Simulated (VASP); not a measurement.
# MoS2 in VASP: further runs

Runs on MoS2. Level: PBE+D3(BJ). Tasks: single point.

All numbers are computed with VASP 6.6.1; they aren't measurements. Logs are shortened: lines on timing, memory, paths and dates and some standing lists are left out, and cuts for length are marked.

**1. The cell of the first run**

The cell holds a slab with vacuum, 3 atoms: a = 3.150 Å, b = 3.150 Å, c = 32.000 Å, α = 90.00°, β = 90.00°, γ = 120.00°.

**2. Single point, PBE+D3(BJ)**

INCAR reads:

```
SYSTEM = MoS2
PREC     = Accurate       ! precision mode
ENCUT    = 400            ! plane-wave cutoff, eV
EDIFF    = 1E-6           ! SCF threshold, eV
ISMEAR   = 0              ! smearing method
SIGMA    = 0.1            ! smearing width, eV
LREAL    = .FALSE.        ! projectors in reciprocal space
LASPH    = .TRUE.         ! aspherical terms in the spheres
NELM     = 120            ! most SCF steps
ALGO     = Normal         ! electronic algorithm
ISIF     = 2              ! what is computed and relaxed
LWAVE    = .FALSE.        ! write WAVECAR
LCHARG   = .FALSE.        ! write CHGCAR
LDIPOL   = .TRUE.       
IDIPOL   = 3            
DIPOL    = 0.5 0.5 0.500
GGA      = PE             ! functional
IVDW     = 12             ! dispersion correction
NBANDS   = 20             ! bands
GGA_COMPAT= .FALSE.      
NELMDL   = -8
```

KPOINTS reads:

```
regular mesh
0
G
  6 6 1
  0 0 0
```

POSCAR reads:

```
MoS2
1.0
    3.1496926920      0.0000000000      0.0000000000
   -1.5748463460      2.7277138854      0.0000000000
    0.0000000000      0.0000000000     32.0000000000
Mo S
1 2
Direct
    0.0000000000      0.0000000000      0.5000000000
    0.3333333333      0.6666666667      0.5498983047
    0.6666666667      0.3333333333      0.4501016953
```

Potentials or basis: VASP PAW PBE potentials, release 64 (Mo_sv, S).

The run is started by

```console
> cat potpaw_PBE.64/Mo_sv/POTCAR potpaw_PBE.64/S/POTCAR > POTCAR
> mpirun -np 1 vasp_std > vasp.out
```

OUTCAR:

```text
SYSTEM = MoS2
   PREC = Accurate
   ENCUT = 400
   EDIFF = 1E-6
   ISMEAR = 0
   LREAL = .FALSE.
   LASPH = .TRUE.
   NELM = 120
   ISIF = 2
   GGA = PE
   IVDW = 12
   NELMDL = -8
 IVDW          = 12

 ion  position               nearest neighbor table
   1  0.000  0.000  0.500-   2 2.42   3 2.42   3 2.42   2 2.42   3 2.42   2 2.42
   2  0.333  0.667  0.550-   1 2.42   1 2.42   1 2.42
   3  0.667  0.333  0.450-   1 2.42   1 2.42   1 2.42

  LATTYP: Found a hexagonal cell.
 ALAT       =     3.1496926920
 C/A-ratio  =    10.1597213218

  Lattice vectors:

 A1 = (   3.1496926920,   0.0000000000,   0.0000000000)
 A2 = (  -1.5748463460,   2.7277138854,   0.0000000000)
 A3 = (   0.0000000000,   0.0000000000,  32.0000000000)

Analysis of symmetry for initial positions (statically):
=====================================================================
 Subroutine PRICEL returns:
 Original cell was already a primitive cell.

 Routine SETGRP: Setting up the symmetry group for a
 hexagonal supercell.

 Subroutine GETGRP returns: Found 12 space group operations
 (whereof 12 operations were pure point group operations)
 out of a pool of 24 trial point group operations.

The static configuration has the point symmetry D_3d.

Analysis of symmetry for dynamics (positions and initial velocities):
=====================================================================
 Subroutine PRICEL returns:
 Original cell was already a primitive cell.

 Routine SETGRP: Setting up the symmetry group for a
 hexagonal supercell.

 Subroutine GETGRP returns: Found 12 space group operations
 (whereof 12 operations were pure point group operations)
 out of a pool of 24 trial point group operations.

The dynamic configuration has the point symmetry D_3d.

 Subroutine INISYM returns: Found 12 space group operations
 (whereof 12 operations are pure point group operations),
 and found     1 'primitive' translations

----------------------------------------------------------------------------------------

                                     Primitive cell

  volume of cell :     274.9267

  direct lattice vectors                    reciprocal lattice vectors
     3.149692692  0.000000000  0.000000000     0.317491291  0.183303682  0.000000000
    -1.574846346  2.727713885  0.000000000     0.000000000  0.366607365  0.000000000
     0.000000000  0.000000000 32.000000000     0.000000000  0.000000000  0.031250000

  length of vectors
     3.149692692  3.149692692 32.000000000     0.366607365  0.366607365  0.031250000

  position of ions in fractional coordinates (direct lattice)
     0.000000000  0.000000000  0.500000000
     0.333333333  0.666666667  0.549898305
     0.666666667  0.333333333  0.450101695

  ion indices of the primitive-cell ions
   primitive index   ion index
                 1           1
                 2           2
                 3           3

----------------------------------------------------------------------------------------

 KPOINTS: regular mesh

Automatic generation of k-mesh.
 Grid dimensions read from file:
 generate k-points for:    6    6    1

 Generating k-lattice:

  Cartesian coordinates                     Fractional coordinates (reciprocal lattice)
     0.052915215  0.030550614  0.000000000     0.166666667  0.000000000  0.000000000
     0.000000000  0.061101227  0.000000000     0.000000000  0.166666667  0.000000000
     0.000000000  0.000000000  0.031250000     0.000000000  0.000000000  1.000000000

  Length of vectors
     0.061101228  0.061101227  0.031250000

  Shift w.r.t. Gamma in fractional coordinates (k-lattice)
     0.000000000  0.000000000  0.000000000

 Subroutine IBZKPT returns following result:
 ===========================================

 Found      7 irreducible k-points:

 Following reciprocal coordinates:
            Coordinates               Weight
  0.000000  0.000000  0.000000      1.000000
  0.166667 -0.000000  0.000000      6.000000
  0.333333  0.000000  0.000000      6.000000
  0.500000  0.000000  0.000000      3.000000
  0.166667  0.166667  0.000000      6.000000
  0.333333  0.166667  0.000000     12.000000
  0.333333  0.333333  0.000000      2.000000
   k-points           NKPTS =      7   k-points in BZ     NKDIM =      7   number of bands    NBANDS=     20
   number of dos      NEDOS =    301   number of ions     NIONS =      3
   total plane-waves  NPLWV = 120960
   dimension x,y,z NGX =    24 NGY =   24 NGZ =  210
   dimension x,y,z NGXF=    48 NGYF=   48 NGZF=  420
   ions per type =               1   2
   NGX,Y,Z   is equivalent  to a cutoff of  12.67, 12.67, 10.91 a.u.
   NGXF,Y,Z  is equivalent  to a cutoff of  25.34, 25.34, 21.82 a.u.
 SYSTEM =  MoS2
   PREC   = accura    normal or accurate (medium, high low for compatibility)
   ISTART =      0    job   : 0-new  1-cont  2-samecut
   ICHARG =      2    charge: 1-file 2-atom 10-const
   ISPIN  =      1    spin polarized calculation?
   LNONCOLLINEAR =      F non collinear calculations
   LSORBIT =      F    spin-orbit coupling
   LASPH  =      T    aspherical Exc in radial PAW
   ENCUT  =  400.0 eV  29.40 Ry    5.42 a.u.   5.14  5.14 52.18*2*pi/ulx,y,z
   NELM   =    120;   NELMIN=  2; NELMDL= -8     # of ELM steps
   EDIFF  = 0.1E-05   stopping-criterion for ELM
   LREAL  =      F    real-space projection
   EDIFFG = 0.1E-04   stopping-criterion for IOM
   NSW    =      0    number of steps for IOM
   IBRION =     -1    ionic relax: 0-MD 1-quasi-New 2-CG
   NFREE  =      0    steps in history (QN), initial steepest desc. (CG)
   ISIF   =      2    stress and relaxation
   ISYM   =      2    0-nonsym 1-usesym 2-fastsym
   POTIM  = 0.5000    time-step for ionic-motion
   TEBEG  =    0.0;   TEEND  =   0.0 temperature during run
   PSTRESS=    0.0 pullay stress
   NELECT =      26.0000    total number of electrons
   NUPDOWN=      -1.0000    fix difference up-down
   EMIN   =  10.00;   EMAX   =-10.00  energy-range for DOS
   EFERMI =   0.00;   METHOD = LEGACY
   ISMEAR =     0;   SIGMA  =   0.10  broadening in eV -4-tet -1-fermi 0-gaus
   EFERMI_NEDOS =   21; number of points for ismear=-14 and -15
   IALGO  =     38    algorithm
   IMIX   =      4    mixing-type and parameters
     AMIX     =   0.40;   BMIX     =  1.00
     AMIX_MAG =   1.60;   BMIX_MAG =  1.00
  volume/ion in A,a.u.               =      91.64       618.43
  Fermi-wavevector in a.u.,A,eV,Ry     =   0.745865  1.409481  7.569122  0.556315
  Thomas-Fermi vector in A             =   1.841552
   LORBIT       =      0    0 simple, 1 ext, 2 COOP (PROOUT), +10 PAW based schemes
   GGA     = PE    functional components
   LHFCALC =     F    Hartree Fock is set to
   AEXX    =    0.0000 exact exchange contribution
   IVDW    =    12    specifies the selected vdW correction
   LEPSILON=     F    determine dielectric tensor
   LRPA    =     F    only Hartree local field effects (RPA)
 non-spin polarized calculation
 Gauss-broadening in eV      SIGMA  =   0.10
  energy-cutoff  :      400.00
  volume of cell :      274.93
 maximum number of plane-waves:      5014
 NGX is ok and might be reduce to    24
   NGX = 11   NGY = 11   NGZ =105

 dipolmoment           0.000000      0.000000      0.000000 electrons x Angstroem

 number of electron      26.0000004 magnetization

 dipolmoment           0.000000      0.000000     -0.000000 electrons x Angstroem

 Free energy of the ion-electron system (eV)
  ---------------------------------------------------
  ext. energy  EPLUGINS =         0.00000000
  ---------------------------------------------------
  free energy    TOTEN  =       -21.03474568 eV

  energy without entropy =      -21.02827307  energy(sigma->0) =      -21.03150938

 E-fermi :  -2.6196     XC(G=0):  -2.4567

 val. band max:       -2.6622457434   @ k =   0.0000   0.0000   0.0000
 cond. band min:      -2.5252116071   @ k =   0.1667   0.1667   0.0000
 fundamental gap:      0.1370341363
 Fermi energy:        -2.6195715179

 k-point     1 :       0.0000    0.0000    0.0000
  band No.  band energies     occupation
      1     -64.3639      2.00000
      2     -38.4257      2.00000
      3     -38.3252      2.00000
      4     -38.3252      2.00000
      5     -17.4889      2.00000
      6     -16.3558      2.00000
[... 12 lines left out ...]
     19       2.0362      0.00000
     20       2.5278      0.00000

 k-point     2 :       0.1667   -0.0000    0.0000
  band No.  band energies     occupation
      1     -64.3533      2.00000
      2     -38.4287      2.00000
      3     -38.4052      2.00000
      4     -38.3489      2.00000
      5     -17.0567      2.00000
      6     -16.2050      2.00000
[... 12 lines left out ...]
     19       2.6530      0.00000
     20       3.0920      0.00000

 k-point     3 :       0.3333    0.0000    0.0000
  band No.  band energies     occupation
      1     -64.3319      2.00000
      2     -38.6311      2.00000
      3     -38.3960      2.00000
      4     -38.3642      2.00000
      5     -16.1381      2.00000
      6     -15.7411      2.00000
[... 12 lines left out ...]
     19       3.9266      0.00000
     20       4.1003      0.00000

 k-point     4 :       0.5000    0.0000    0.0000
  band No.  band energies     occupation
      1     -64.3212      2.00000
      2     -38.7298      2.00000
      3     -38.4193      2.00000
      4     -38.3436      2.00000
      5     -15.8733      2.00000
      6     -15.0986      2.00000
[... 12 lines left out ...]
     19       3.6924      0.00000
     20       4.4920      0.00000

 k-point     5 :       0.1667    0.1667    0.0000
  band No.  band energies     occupation
      1     -64.3372      2.00000
      2     -38.5615      2.00000
      3     -38.4048      2.00000
      4     -38.3741      2.00000
      5     -16.3181      2.00000
      6     -15.9494      2.00000
[... 12 lines left out ...]
     19       3.7617      0.00000
     20       4.2052      0.00000

 k-point     6 :       0.3333    0.1667    0.0000
  band No.  band energies     occupation
      1     -64.3212      2.00000
      2     -38.6783      2.00000
      3     -38.4732      2.00000
      4     -38.3437      2.00000
      5     -15.7130      2.00000
      6     -15.3138      2.00000
[... 12 lines left out ...]
     19       4.2682      0.00000
     20       5.2822      0.00000

 k-point     7 :       0.3333    0.3333    0.0000
  band No.  band energies     occupation
      1     -64.3158      2.00000
      2     -38.6072      2.00000
      3     -38.6072      2.00000
      4     -38.3336      2.00000
      5     -15.2878      2.00000
      6     -15.2878      2.00000
[... 12 lines left out ...]
     19       5.7831      0.00000
     20       5.7831      0.00000

------------------------ aborting loop because EDIFF is reached ----------------------------------------

 vacuum level on the upper side and lower side of the slab       (xc-potential included)        -0.009        -0.009

 Edisp (eV)   -0.95626

 E8    (eV) :    -0.4144

  FORCE on cell =-STRESS in cart. coord.  units (eV):
  Direction    XX          YY          ZZ          XY          YZ          ZX
  --------------------------------------------------------------------------------------
  -------------------------------------------------------------------------------------
  Total      -0.13212    -0.13212    -0.16461    -0.00000     0.00000     0.00000
  in kB      -0.76997    -0.76997    -0.95932    -0.00000     0.00000     0.00000
  external pressure =       -0.83 kB  Pullay stress =        0.00 kB

 VOLUME and BASIS-vectors are now :
 -----------------------------------------------------------------------------
  energy-cutoff  :      400.00
  volume of cell :      274.93
      direct lattice vectors                 reciprocal lattice vectors
     3.149692692  0.000000000  0.000000000     0.317491291  0.183303682  0.000000000
    -1.574846346  2.727713885  0.000000000     0.000000000  0.366607365  0.000000000
     0.000000000  0.000000000 32.000000000     0.000000000  0.000000000  0.031250000

 POSITION                                       TOTAL-FORCE (eV/Angst)
 -----------------------------------------------------------------------------------
      0.00000      0.00000     16.00000        -0.000000      0.000000      0.000000
     -0.00000      1.81848     17.59675         0.000000     -0.000000     -0.012677
      1.57485      0.90924     14.40325        -0.000000      0.000000      0.012677
 -----------------------------------------------------------------------------------
    total drift:                               -0.000000      0.000000     -0.000000

  FREE ENERGIE OF THE ION-ELECTRON SYSTEM (eV)
  ---------------------------------------------------
  free  energy   TOTEN  =       -21.9910080123 eV

  energy  without entropy=      -21.9845354032  energy(sigma->0) =      -21.98777171

 vacuum level on the upper side and lower side of the slab         2.478         2.478
```

It took 58 s on 1 thread of Intel Xeon 8481C, shared host; peak memory 0.32 GiB.

Results:

```
Free energy                : -21.9910 eV
Largest force              : 0.013 eV/Å
Band gap on the k mesh     : zero (bands 13 and 14 overlap by 0.54 eV)
Dispersion energy per atom : -0.319 eV
```

Forces in eV/Å, atoms in the order of the input:
```
Mo   0.000  0.000  0.000
S    0.000  0.000 -0.013
S    0.000  0.000  0.013
```

Levels at points of the mesh, in eV from the Fermi level:
| k point | band 11 | band 12 | band 13 | band 14 | band 15 | band 16 |
| --- | --- | --- | --- | --- | --- | --- |
| (0.00, 0.00, 0.00) | -1.02 | -0.83 | -0.83 | -0.04 | -0.04 | 3.30 |
| (0.50, 0.00, 0.00) | -2.80 | -2.15 | -1.46 | 1.25 | 1.91 | 3.47 |

Caveat: the k points lie up to 0.38 Å⁻¹ apart, too coarse for converged energies and pressures of a metal.

**3. Single point, PBE+D3(BJ)**

This run uses another cell than the first one.

INCAR reads:

```
SYSTEM = MoS2
  PREC = Accurate
  ENCUT = 400
  EDIFF = 1E-6
  ISMEAR = 0
  SIGMA = 0.1
  LREAL = .FALSE.
  LASPH = .TRUE.
  NELM = 120
  ALGO = Normal
  ISIF = 2
  LWAVE = .FALSE.
  LCHARG = .FALSE.
  LDIPOL = .TRUE.
  IDIPOL = 3
  DIPOL = 0.5 0.5 0.277
  GGA = PE
  IVDW = 12
  NBANDS = 20
  GGA_COMPAT = .FALSE.
  NELMDL = -8
```

KPOINTS reads:

```
regular mesh
0
G
  9 9 1
  0 0 0
```

POSCAR reads:

```
MoS2
1.0
    3.1348192811      0.0000000000      0.0000000000
   -1.5674096405      2.7148331337      0.0000000000
    0.0000000000      0.0000000000     20.2189729813
Mo S
1 2
Direct
    0.0000000000      0.0000000000      0.2774367667
    0.3333333333      0.6666666667      0.3570395483
    0.6666666667      0.3333333333      0.1978339851
```

Potentials or basis: VASP PAW PBE potentials, release 64 (Mo_sv, S).

The run is started by

```console
> cat potpaw_PBE.64/Mo_sv/POTCAR potpaw_PBE.64/S/POTCAR > POTCAR
> mpirun -np 1 vasp_std > vasp.out
```

Wall time 90 s (1 thread of Intel Xeon 8481C, shared host); peak memory 0.24 GiB.

The run converged. Its results:

| Property | Result |
| --- | --- |
| Free energy | -21.9651 eV |
| Largest force | 0.036 eV/Å |
| Band gap on the k mesh | zero (bands 13 and 14 overlap by 0.48 eV) |
| Dispersion energy per atom | -0.321 eV |

Forces in eV/Å, atoms in the order of the input:
```
Mo   0.000  0.000  0.000
S    0.000  0.000 -0.036
S    0.000  0.000  0.036
```

Levels at points of the mesh, in eV from the Fermi level:
| k point | band 11 | band 12 | band 13 | band 14 | band 15 | band 16 |
| --- | --- | --- | --- | --- | --- | --- |
| (0.00, 0.00, 0.00) | -1.07 | -0.76 | -0.76 | 0.02 | 0.02 | 3.30 |

The gap in the log of VASP goes by the Fermi energy; the results here count the filled bands.